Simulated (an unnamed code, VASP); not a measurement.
Ta2W: VASP beside the unnamed code

```xyz
6
Lattice="-1.6176 -2.3338 0.0354 -4.8475 2.3301 0.0512 -1.5245 0.0395 -6.7292" Properties=species:S:1:pos:R:3 pbc="T T T"
Ta   -1.3831   -0.0249   -4.5344
Ta   -4.8373   -0.0077   -4.4044
Ta   -3.2787    0.1321   -2.3524
Ta   -6.4759   -0.1675   -1.9509
W    -1.5030    0.1027    0.1207
W    -4.9665    0.0333   -0.0770
```

Change from the starting cell: cell x2, atoms moved at random (sigma 0.15 Å) and cell strained at random (1.5 %), then relaxed without symmetry.

Alike in both runs: task relaxation of cell and atoms; functional PBE; k mesh 8 × 4 × 4; occupations gaussian, width 0.2 eV; no spin polarisation.

|  | VASP | unnamed code |
| --- | --- | --- |
| version | VASP 6.6.1 | unnamed code |
| potentials or method | VASP PAW PBE potentials, release 64 (Ta_pv, W_sv) | scalar-relativistic, plane waves, PAW |
| plane-wave cutoff (eV) | 600 | 420 |
| valence electrons in the cell | 72 | 80 |

The unnamed code gave:

| Property | Result |
| --- | --- |
| gap on the k mesh at the Fermi level, each at its own relaxed structure (eV) | none |
| relaxed volume (Å³/atom) | 17.45 |
| relaxed length of the cell vector where the two differ most in proportion (Å) | 5.423 |

Problem. Which values does VASP return?

Solution. gap on the k mesh at the Fermi level, each at its own relaxed structure (eV): none; relaxed volume (Å³/atom): 17.45; relaxed length of the cell vector where the two differ most in proportion (Å): 5.426.

A gap of «none» marks a metal or a gap that the smearing closes. VASP's potentials hold 72 valence electrons a cell and the unnamed code's 80, so a difference there can come from the potentials and not from the codes.

Neither program's run includes spin-orbit coupling.

Time and hardware:

|  | VASP | unnamed code |
| --- | --- | --- |
| wall time | not given | 118 s |
| run on | 1 core | 1 thread |
| processor | Intel Xeon 6975P-C (Granite Rapids) | Intel Xeon 6975P-C (Granite Rapids) |
| launch command | `mpirun -np 1 vasp_std > vasp.out` | `dft run input.yaml --threads 1 --pin off --max-ram 3072MiB --backend cpu --events-out ev --progress --plain --runs-dir out` |

Each time is that of a single run on a shared host, so it is rough. The unnamed code's time covers its whole relaxation, of 7 steps. The unnamed code was a development build.
